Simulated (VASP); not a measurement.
# SnGe3Te4 (P1) in VASP: single point with PBE

Aim: the single point of SnGe3Te4 with PBE.

All numbers are computed with VASP 6.6.1; they aren't measurements. Logs are shortened: lines on timing, memory, paths and dates and some standing lists are left out, and cuts for length are marked.

## 1. The cell of the first run

The typed cell holds 8 atoms: a = 6.202 Å, b = 6.202 Å, c = 6.195 Å, α = 87.87°, β = 92.10°, γ = 92.25°.

## 2. Single point, PBE

File INCAR:

```
ALGO = Normal
EDIFF = 1E-6
ENCUT = 520
GGA = PE
ISIF = 2
ISMEAR = 0
LASPH = T
LCHARG = T
LELF = T
LREAL = F
LVHAR = T
LWAVE = F
NBANDS = 50
NELM = 60
PREC = Accurate
SIGMA = 0.2
```

File KPOINTS:

```
k-points
0
Gamma
  4 4 4
```

File POSCAR:

```
SnGe3Te4
1.0
    6.2000252999     -0.1199473926     -0.1101464554
   -0.1215107038      6.2001810447      0.1121682521
   -0.1149935376      0.1156960460      6.1930289226
Sn Ge Te
1 3 4
Direct
   -0.0034684823      0.0033026168      0.0028521474
    0.4798949722      0.0201248937      0.5194028348
    0.4796466619      0.5204878544      0.0194525518
   -0.0198725418      0.5199329477      0.5199373122
    0.0179916642      0.4905413486     -0.0172830555
    0.5183789498      0.4816466008      0.4824505379
    0.0181052496     -0.0180672908      0.4907811006
    0.5093235263     -0.0179689714     -0.0175934293
```

Potentials or basis: VASP PAW PBE potentials, release 64 (Sn_d, Ge_d, Te).

Started as:

```console
> cat potpaw_PBE.64/Sn_d/POTCAR potpaw_PBE.64/Ge_d/POTCAR potpaw_PBE.64/Te/POTCAR > POTCAR
> mpirun -np 1 vasp_std > vasp.out
```

OUTCAR:

```text
EDIFF = 1E-6
   ENCUT = 520
   GGA = PE
   ISIF = 2
   ISMEAR = 0
   LASPH = T
   LREAL = F
   NELM = 60
   PREC = Accurate

 ion  position               nearest neighbor table
   1  0.997  0.003  0.003-   8 3.02   5 3.02   7 3.02   7 3.19   5 3.20   8 3.20
   2  0.480  0.020  0.519-   7 2.86   6 2.86   8 2.87
   3  0.480  0.520  0.019-   8 2.86   5 2.86   6 2.87
   4  0.980  0.520  0.520-   7 2.87   6 2.87   5 2.87
   5  0.018  0.491  0.983-   3 2.86   4 2.87   1 3.02   1 3.20
   6  0.518  0.482  0.482-   2 2.86   4 2.87   3 2.87
   7  0.018  0.982  0.491-   2 2.86   4 2.87   1 3.02   1 3.19
   8  0.509  0.982  0.982-   3 2.86   2 2.87   1 3.02   1 3.20

  LATTYP: Found a triclinic cell.
 ALAT       =     6.2021636014
 B/A-ratio  =     1.3862152328
 C/A-ratio  =     1.7114034707
 COS(alpha) =     0.0001559531
 COS(beta)  =     0.5858414358
 COS(gamma) =     0.6930817533

  Lattice vectors:

 A1 = (   6.2000252999,  -0.1199473926,  -0.1101464554)
 A2 = (   6.0785145961,   6.0802336521,   0.0020217967)
 A3 = (   6.2065424661,  -6.2044323913,   5.9707142151)

Analysis of symmetry for initial positions (statically):
=====================================================================
 Subroutine PRICEL returns:
 Original cell was already a primitive cell.

 Routine SETGRP: Setting up the symmetry group for a
 triclinic supercell.

 Subroutine GETGRP returns: Found  1 space group operations
 (whereof  1 operations were pure point group operations)
 out of a pool of  2 trial point group operations.

The static configuration has the point symmetry C_1 .

Analysis of symmetry for dynamics (positions and initial velocities):
=====================================================================
 Subroutine PRICEL returns:
 Original cell was already a primitive cell.

 Routine SETGRP: Setting up the symmetry group for a
 triclinic supercell.

 Subroutine GETGRP returns: Found  1 space group operations
 (whereof  1 operations were pure point group operations)
 out of a pool of  2 trial point group operations.

The dynamic configuration has the point symmetry C_1 .

 Subroutine INISYM returns: Found  1 space group operations
 (whereof  1 operations are pure point group operations),
 and found     1 'primitive' translations

----------------------------------------------------------------------------------------

                                     Primitive cell

  volume of cell :     237.8218
[... 101 lines left out ...]
   EDIFF  = 0.1E-05   stopping-criterion for ELM
   LREAL  =      F    real-space projection
   EDIFFG = 0.1E-04   stopping-criterion for IOM
   NSW    =      0    number of steps for IOM
   IBRION =     -1    ionic relax: 0-MD 1-quasi-New 2-CG
   NFREE  =      0    steps in history (QN), initial steepest desc. (CG)
   ISIF   =      2    stress and relaxation
   ISYM   =      2    0-nonsym 1-usesym 2-fastsym
   POTIM  = 0.5000    time-step for ionic-motion
   TEBEG  =    0.0;   TEEND  =   0.0 temperature during run
   PSTRESS=    0.0 pullay stress
   NELECT =      80.0000    total number of electrons
   NUPDOWN=      -1.0000    fix difference up-down
   EMIN   =  10.00;   EMAX   =-10.00  energy-range for DOS
   EFERMI =   0.00;   METHOD = LEGACY
   ISMEAR =     0;   SIGMA  =   0.20  broadening in eV -4-tet -1-fermi 0-gaus
   EFERMI_NEDOS =   21; number of points for ismear=-14 and -15
   IALGO  =     38    algorithm
   IMIX   =      4    mixing-type and parameters
     AMIX     =   0.40;   BMIX     =  1.00
     AMIX_MAG =   1.60;   BMIX_MAG =  1.00
  volume/ion in A,a.u.               =      29.73       200.61
  Fermi-wavevector in a.u.,A,eV,Ry     =   1.138556  2.151558 17.637355  1.296309
  Thomas-Fermi vector in A             =   2.275260
   LORBIT       =      0    0 simple, 1 ext, 2 COOP (PROOUT), +10 PAW based schemes
   GGA     = PE    functional components
   LHFCALC =     F    Hartree Fock is set to
   AEXX    =    0.0000 exact exchange contribution
   IVDW    =     0    specifies the selected vdW correction
   LEPSILON=     F    determine dielectric tensor
   LRPA    =     F    only Hartree local field effects (RPA)
 non-spin polarized calculation
 Gauss-broadening in eV      SIGMA  =   0.20
  energy-cutoff  :      520.00
  volume of cell :      237.82
 maximum number of plane-waves:      6425
 NGX is ok and might be reduce to    48

 number of electron      80.0000060 magnetization

 Free energy of the ion-electron system (eV)
  ---------------------------------------------------
  ext. energy  EPLUGINS =         0.00000000
  ---------------------------------------------------
  free energy    TOTEN  =       -30.96554780 eV

  energy without entropy =      -30.96093732  energy(sigma->0) =      -30.96324256

 E-fermi :   5.8855     XC(G=0):  -9.4238

 val. band max:        5.8796619186   @ k =   0.5000   0.5000   0.5000
 cond. band min:       5.9824571577   @ k =   0.5000   0.5000   0.5000
 fundamental gap:      0.1027952391
 Fermi energy:         5.8855131169

 k-point     1 :       0.0000    0.0000    0.0000
  band No.  band energies     occupation
      1     -19.2525      2.00000
      2     -19.2500      2.00000
      3     -19.2494      2.00000
      4     -19.2492      2.00000
      5     -19.2487      2.00000
      6     -19.2464      2.00000
[... 1261 lines left out ...]
     49       8.7335      0.00000
     50       9.8872      0.00000

 [... further k-points ...]
[... 5 lines left out ...]
  --------------------------------------------------------------------------------------
  -------------------------------------------------------------------------------------
  Total        0.0982590      0.0976947      0.1723588      0.0589505     -0.0351082      0.0267719
  in kB        0.6619589      0.6581578      1.1611612      0.3971427     -0.2365199      0.1803594
  external PRESSURE =       0.8270927 kB  Pullay stress =       0.0000000 kB

 VOLUME and BASIS-vectors are now :
 -----------------------------------------------------------------------------
  energy-cutoff  :      520.00
  volume of cell :      237.82
      direct lattice vectors                 reciprocal lattice vectors
     6.200025300 -0.119947393 -0.110146455     0.161402041  0.003109979  0.002938849
    -0.121510704  6.200181045  0.112168252     0.003069921  0.161399294 -0.002958203
    -0.114993538  0.115696046  6.193028923     0.002815022 -0.002867954  0.161577724

 POSITION                                       TOTAL-FORCE (eV/Angst)
 -----------------------------------------------------------------------------------
      6.17779     -0.09872     -0.09173         0.004245     -0.003855     -0.002691
      2.91319      0.12731      3.16608         0.010928     -0.006267     -0.006971
      2.90834      3.17184      0.12602         0.011726     -0.012101     -0.003311
      5.95385      3.16627      3.17035         0.004476     -0.008232     -0.010164
     -0.06106      3.15298      6.13904         0.000329      0.010839     -0.003196
      3.09996      2.97994      2.98476        -0.022158      0.023160      0.018613
     -0.06350      6.14277      3.14757         0.000827     -0.002851      0.009730
      2.92552      6.14134      6.13812        -0.010373     -0.000692     -0.002010
 -----------------------------------------------------------------------------------
    total drift:                               -0.002936      0.002815      0.003844

  FREE ENERGIE OF THE ION-ELECTRON SYSTEM (eV)
  ---------------------------------------------------
  free  energy   TOTEN  =       -30.9655478025 eV

  energy  without entropy=      -30.9609373219  energy(sigma->0) =      -30.96324256
```

OSZICAR:

```text
N       E                     dE             d eps       ncg     rms          rms(c)
DAV:   1     0.835521317245E+03    0.83552E+03   -0.35524E+04  4458   0.277E+03
DAV:   2     0.139685526493E+03   -0.69584E+03   -0.66593E+03  3600   0.831E+02
DAV:   3    -0.178879978529E+02   -0.15757E+03   -0.15107E+03  4080   0.219E+02
DAV:   4    -0.305658209272E+02   -0.12678E+02   -0.12451E+02  4318   0.687E+01
DAV:   5    -0.310231152125E+02   -0.45729E+00   -0.45471E+00  4564   0.133E+01    0.883E+00
DAV:   6    -0.309598434033E+02    0.63272E-01   -0.29933E-01  5340   0.301E+00    0.602E+00
DAV:   7    -0.309688356466E+02   -0.89922E-02   -0.13201E-01  4634   0.146E+00    0.384E-01
DAV:   8    -0.309648862634E+02    0.39494E-02   -0.17009E-02  4316   0.828E-01    0.400E-01
DAV:   9    -0.309654971147E+02   -0.61085E-03   -0.28367E-03  4404   0.239E-01    0.839E-02
DAV:  10    -0.309655141731E+02   -0.17058E-04   -0.11346E-04  4332   0.901E-02    0.374E-02
DAV:  11    -0.309655458645E+02   -0.31691E-04   -0.46184E-05  4044   0.353E-02    0.578E-03
DAV:  12    -0.309655476816E+02   -0.18171E-05   -0.32067E-06  3532   0.223E-02    0.499E-03
DAV:  13    -0.309655478025E+02   -0.12092E-06   -0.51097E-07  2436   0.951E-03
   1 F= -.30965548E+02 E0= -.30963243E+02  d E =-.461048E-02
```

Run time: 8.4 min. Hardware: 1 thread of Intel Xeon 8481C, shared host; peak memory 0.57 GiB.

What came out:

* Free energy: -30.9655 eV
* Pressure: 0.1 GPa
* Largest force: 0.037 eV/Å
* Band gap on the k mesh: 0.10 eV

Forces on the atoms (eV/Å):
```
Sn   0.004 -0.004 -0.003
Ge   0.011 -0.006 -0.007
Ge   0.012 -0.012 -0.003
Ge   0.004 -0.008 -0.010
Te   0.000  0.011 -0.003
Te  -0.022  0.023  0.019
Te   0.001 -0.003  0.010
Te  -0.010 -0.001 -0.002
```

Levels at points of the mesh, in eV from the valence-band top:
```
           k point  band 36  band 37  band 38  band 39  band 40  band 41  band 42  band 43  band 44  band 45
(0.00, 0.00, 0.00)    -3.51    -3.51    -2.04    -1.96    -1.95     1.84     1.89     1.91     2.56     2.91
(0.50, 0.00, 0.00)    -2.84    -1.97    -1.82    -1.11    -0.81     0.92     1.00     1.91     2.19     2.25
(0.00, 0.50, 0.00)    -2.84    -1.97    -1.82    -1.11    -0.81     0.92     1.00     1.91     2.19     2.25
(0.50, 0.50, 0.00)    -1.87    -1.51    -1.29    -1.04    -0.79     0.85     0.97     1.08     1.12     1.19
(0.00, 0.00, 0.50)    -2.84    -1.96    -1.80    -1.09    -0.79     0.91     1.00     1.91     2.18     2.24
(0.50, 0.00, 0.50)    -1.87    -1.49    -1.27    -1.04    -0.79     0.85     0.97     1.07     1.11     1.18
(0.00, 0.50, 0.50)    -1.87    -1.49    -1.27    -1.04    -0.79     0.85     0.97     1.08     1.11     1.18
(0.50, 0.50, 0.50)    -1.66    -0.86    -0.72    -0.72     0.00     0.10     0.11     0.40     0.40     0.42
```

Caveat: spin-orbit coupling is left out, which moves the levels of the heavy elements.
